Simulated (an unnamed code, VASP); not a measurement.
**TaH4: VASP beside the unnamed code**

```
Ta H
1.0
    -2.43756    2.43756    2.47320
     2.43756   -2.43756    2.47320
     2.43756    2.43756   -2.47320
Ta H
1 4
Direct
  0.50000 0.50000 0.00000
  0.06579 0.56579 0.50000
  0.43421 0.93421 0.50000
  0.25000 0.75000 0.50000
  0.75000 0.25000 0.50000
```

Alike in both runs: task relaxation of cell and atoms; functional PBE; k mesh 4 × 4 × 4; occupations gaussian, width 0.15 eV; no spin polarisation.

```csv
,VASP,unnamed code
version,VASP 6.6.1,unnamed code
potentials or method,"VASP PAW PBE potentials, release 64 (Ta_pv, H), cutoff 500 eV","scalar-relativistic, plane waves, PAW"
valence electrons in the cell,15,17
```

The unnamed code gave:

| Property | Result |
| --- | --- |
| gap on the k mesh at the Fermi level, each at its own relaxed structure (eV) | none |
| relaxed volume (Å³/atom) | 6.96 |
| relaxed cell length with the largest relative difference (Å) | 3.750 |

Task: Which values does VASP return?

Result: gap on the k mesh at the Fermi level, each at its own relaxed structure (eV): none; relaxed volume (Å³/atom): 6.91; relaxed cell length with the largest relative difference (Å): 3.719.

A gap of «none» marks a metal or a gap that the smearing closes. VASP's potentials hold 15 valence electrons a cell and the unnamed code's 17, so a difference there can come from the potentials and not from the codes.

The k mesh is coarse, so the values compare programs but aren't converged. Spin-orbit coupling is off throughout. Noted on VASP's run: the volume moved by over 15 %.

Time and hardware:

- unnamed code: 6.4 s of wall time on 1 thread of an AMD EPYC 9R45 (Zen 5), started by `dft run input.yaml --threads 1 --pin off --max-ram 2560MiB --backend cpu --events-out ev --progress --plain --runs-dir out`.

Each run was timed once on a shared host, so it is rough. The unnamed code's time covers its whole relaxation, of 10 steps. The unnamed code was a development build. These times show the scale of the cost.
